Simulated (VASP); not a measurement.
Write the native input for VASP 6.6.1 that does the following.

* Task: single point
* Functional: PBE
* Dispersion: D3(BJ)
* Potentials or basis: VASP PAW PBE potentials, release 64 (Si, C)
* Cutoff: 600 eV
* k mesh: 10 × 10 × 10
* Occupations: gaussian, width 0.02 eV
* Spin: no spin polarisation
* Dipole correction: no
* Further INCAR settings: ALGO = Normal; EDIFF = 1e-06; NBANDS = 11

The structure of SiC lies in POSCAR:

```
SiC
1.0
    0.0000000000      2.1743509512      2.1743509512
    2.1743509512      0.0000000000      2.1743509512
    2.1743509512      2.1743509512      0.0000000000
Si C
1 1
Direct
    0.2500000000      0.2500000000      0.2500000000
    0.0000000000      0.0000000000      0.0000000000
```

The input as run:

INCAR

```
SYSTEM = SiC
PREC = Accurate
ENCUT = 600
EDIFF = 1E-6
ISMEAR = 0
SIGMA = 0.02
LREAL = .FALSE.
LASPH = .TRUE.
NELM = 120
ALGO = Normal
ISIF = 2
LWAVE = .FALSE.
LCHARG = .FALSE.
GGA = PE
IVDW = 12
NBANDS = 11
GGA_COMPAT = .FALSE.
```

KPOINTS

```
regular mesh
0
G
  10 10 10
  0 0 0
```

Potentials or basis: VASP PAW PBE potentials, release 64 (Si, C).

Command:

```console
$ cat potpaw_PBE.64/Si/POTCAR potpaw_PBE.64/C/POTCAR > POTCAR
$ mpirun -np 1 vasp_std > vasp.out
```

It gave:

- Pressure: -0.2 GPa
- Band gap on the k mesh: 1.35 eV (least direct gap 4.55 eV)
- Dispersion energy per atom: -0.303 eV

Run time: 36 s on 1 thread of Intel Xeon 8481C (shared host), peak memory 0.16 GiB.
